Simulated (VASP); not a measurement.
Li2Zr2O3:

```
Li Zr O
1.0
     4.40000    0.00000    0.00000
     0.00000    4.40000    0.00000
     0.00000    0.00000    4.20000
Li Zr O
2 2 3
Direct
  0.50000 0.00000 0.50000
  0.00000 0.50000 0.50000
  0.00000 0.00000 0.00000
  0.50000 0.50000 0.00000
  0.50000 0.00000 0.00000
  0.00000 0.00000 0.50000
  0.00000 0.50000 0.00000
```

* Program: VASP 6.6.1
* Task: relaxation of cell and atoms
* Functional: PBE
* Potentials or basis: VASP PAW PBE potentials, release 64 (Li_sv, Zr_sv, O)
* Cutoff: 750 eV
* k mesh: 3 × 3 × 3
* Occupations: gaussian, width 0.15 eV
* Spin: no spin polarisation

At the start: pressure 5.5 GPa; volume 11.62 Å³/atom.

Question: Where does the relaxation end?

Answer: Over 3 steps the energy falls by 6.9 meV/atom and the volume is 12.02 Å³/atom (+3.5 %); space group P4/mmm (No. 123, to 0.1 Å) before and after.

Step by step:
| step | energy change (eV) | largest force (eV/Å) | pressure (GPa) | volume (Å³) |
| --- | --- | --- | --- | --- |
| 1 | 0.0000 | 0.0000 | 5.49 | 81.31 |
| 2 | -0.0274 | 0.0000 | -3.26 | 86.08 |
| 3 | -0.0484 | 0.0000 | -0.01 | 84.13 |

Final structure:
```
Li Zr O
1.0
     4.45720    0.00000    0.00000
     0.00000    4.45720    0.00000
     0.00000    0.00000    4.23465
Li Zr O
2 2 3
Direct
  0.50000 0.00000 0.50000
  0.00000 0.50000 0.50000
  0.00000 0.00000 0.00000
  0.50000 0.50000 0.00000
  0.50000 0.00000 0.00000
  0.00000 0.00000 0.50000
  0.00000 0.50000 0.00000
```

Caveat: the k points lie up to 0.49 Å⁻¹ apart in the final cell, too coarse for converged energies and pressures of a metal.

The PBE cell relaxation behind this (7 atoms in its input) took 2.6 min on one MPI rank of Intel Xeon 8481C. The command was `mpirun -np 1 vasp_std > vasp.out`. The host was shared, so the time is rough.
